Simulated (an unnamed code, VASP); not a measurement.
## FeO in VASP and in the unnamed code

INCAR

```
ALGO = Normal
EDIFF = 1E-6
ENCUT = 600
GGA = PS
GGA_COMPAT = False
ISIF = 2
ISMEAR = -1
ISPIN = 2
LASPH = True
LCHARG = False
LMAXMIX = 4
LORBIT = 11
LREAL = False
LWAVE = False
MAGMOM = 3.5 0
NBANDS = 18
NELM = 200
PREC = Accurate
SIGMA = 0.1
```

The input KPOINTS:

```
k-points
0
Gamma
  14 14 14
```

Contents of POSCAR:

```
FeO
1.0
    1.5188200000      0.8768900000      2.4691884000
   -1.5188200000      0.8768900000      2.4691884000
    0.0000000000     -1.7537800000      2.4691884000
Fe O
1 1
Direct
    0.0000000000      0.0000000000      0.0000000000
    0.5000000000      0.5000000000      0.5000000000
```

Input for the unnamed code:

```yaml
crystal:
  lattice:
    - [1.51882, 0.87689, 2.4691883999999997]
    - [-1.51882, 0.87689, 2.4691883999999997]
    - [0.0, -1.75378, 2.4691883999999997]
  atoms:
    - { symbol: Fe, position: [0.0, 0.0, 0.0], spin: 3.5 }
    - { symbol: O, position: [0.5, 0.5, 0.5] }
basis:
  ecutwfc: 476.19925930478996
kpoints:
  mp_grid:
    grid: [14, 14, 14]
hamiltonian:
  xc: pbesol
  pseudopotentials:
    kind: paw
magnetization:
  spin_polarized: true
scf:
  convergence:
    dr2_threshold: 1.0e-10
  occupations:
    method: fermi_dirac
    width: 0.1
```

Alike in both runs: task single point; functional PBEsol; k mesh 14 × 14 × 14; occupations fermi-dirac, width 0.1 eV; collinear spin.

```csv
,VASP,unnamed code
version,VASP 6.6.1,unnamed code
potentials or method,"VASP PAW PBE potentials, release 64 (Fe, O), cutoff 600 eV","plane waves, PAW"
valence electrons in the cell,14,22
```

VASP gave:

| Quantity | Value |
| --- | --- |
| net moment per atom (μB) | 2.00 |
| size of the moment on the site where the two differ most (μB) | 3.60 |

Question: What did the unnamed code give for the same quantities?

Answer: net moment per atom (μB): 2.00; size of the moment on the site where the two differ most (μB): 3.43.

VASP's potentials were made for PBE, not for PBEsol. Site moments also hang on the region over which each program counts them. VASP's potentials hold 14 valence electrons a cell and the unnamed code's 22, so a difference there can come from the potentials and not from the codes. The unnamed code's warnings: structure snapped to symmetry.
